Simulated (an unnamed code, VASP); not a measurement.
# Pd: VASP beside the unnamed code

```xyz
3
Lattice="4.3647 0.0000 0.0000 -2.1823 3.7799 0.0000 0.0000 0.0000 2.6755" Properties=species:S:1:pos:R:3 pbc="T T T"
Pd    0.0000    0.0000    0.0000
Pd    0.0000    2.5199    1.3378
Pd    2.1823    1.2600    1.3378
```

Alike in both runs: task relaxation of cell and atoms; functional PBE; k mesh 8 × 8 × 12; occupations fermi-dirac, width 0.05 eV; collinear spin.

```csv
,VASP,unnamed code
version,VASP 6.6.1,unnamed code
potentials or method,"VASP PAW PBE potentials, release 64 (Pd)","plane waves (420 eV) with PAW, scalar-relativistic"
plane-wave cutoff (eV),500,420
valence electrons in the cell,30,54
```

VASP gave:

- net moment per atom (μB): 0.00
- relaxed volume (Å³/atom): 15.64
- relaxed length of the cell vector where the two differ most in proportion (Å): 4.503

Q: What did the unnamed code give for the same quantities?

A: net moment per atom (μB): 0.00; relaxed volume (Å³/atom): 15.67; relaxed length of the cell vector where the two differ most in proportion (Å): 4.506.

VASP's potentials hold 30 valence electrons a cell and the unnamed code's 54, so a difference there can come from the potentials and not from the codes. The unnamed code's warnings: seeded moment not kept.

Cost of the runs:

|  | VASP | unnamed code |
| --- | --- | --- |
| wall time | not given | 171 s |
| run on | 1 core | 1 thread |
| processor | Intel Xeon Platinum 8175M (Skylake/Cascade Lake) | Intel Xeon Platinum 8259CL (Skylake/Cascade Lake) |
| launch command | `mpirun -np 1 vasp_std > vasp.out` | `dft run input.yaml --threads 1 --pin off --max-ram 3584MiB --backend cpu --events-out ev --progress --plain --runs-dir out` |

Each time is that of a single run on a shared host, so it is rough. The unnamed code's time covers its whole relaxation, of 6 steps. The unnamed code was a development build. These times show the scale of the cost.
